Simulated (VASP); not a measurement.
Here is a VASP 6.6.1 calculation.

The input POSCAR:

```
NaH
1.0
    0.0000000000      2.4721089453      2.4721089453
    2.4721089453      0.0000000000      2.4721089453
    2.4721089453      2.4721089453      0.0000000000
Na H
1 1
Direct
    0.0000000000      0.0000000000      0.0000000000
    0.5000000000      0.5000000000      0.5000000000
```

The input INCAR.step1:

```
PREC = Accurate ; ENCUT = 440
ISMEAR = -1 ; SIGMA = 0.03
LREAL = F ; LASPH = T
NELM = 120 ; NBANDS = 11
GGA = PE ; ALGO = Normal
EDIFF = 1E-5 ; LWAVE = T
LCHARG = F ; GGA_COMPAT = F
```

INCAR.step2

```
PREC = Accurate ; ENCUT = 440
EDIFF = 1E-8 ; ISMEAR = -1
SIGMA = 0.03 ; LREAL = F
LASPH = T ; NELM = 120
ALGO = Normal ; ISIF = 2
LWAVE = F ; LCHARG = F
METAGGA = R2SCAN ; LMIXTAU = T
LEFG = T ; NBANDS = 11
ISTART = 1 ; GGA_COMPAT = F
```

The input KPOINTS:

```
Automatic mesh
0
Gamma
  9 9 9
```

Potentials or basis: VASP PAW PBE potentials, release 64 (Na_pv, H).

The run is started by

```bash
$ cat potpaw_PBE.64/Na_pv/POTCAR potpaw_PBE.64/H/POTCAR > POTCAR
$ cp INCAR.step1 INCAR
$ mpirun -np 1 vasp_std > vasp.out
$ cp INCAR.step2 INCAR
$ mpirun -np 1 vasp_std > vasp.out
```

Question: What does it give for the pressure?

Answer: -2.3 GPa.

Question: Estimate the band gap on the k mesh.

Answer: 4.53 eV (least direct gap 5.19 eV).

Caveat: the PAW data sets were made with another functional, which shifts forces and pressure a little; an odd mesh through Γ misses points on the zone boundary, where band edges can lie.

Cost: the VASP run behind this (2 atoms in its input) took 28 s on one MPI rank of Intel Xeon Platinum 8259CL (Skylake/Cascade Lake). The host was shared with other jobs, which can slow a run.
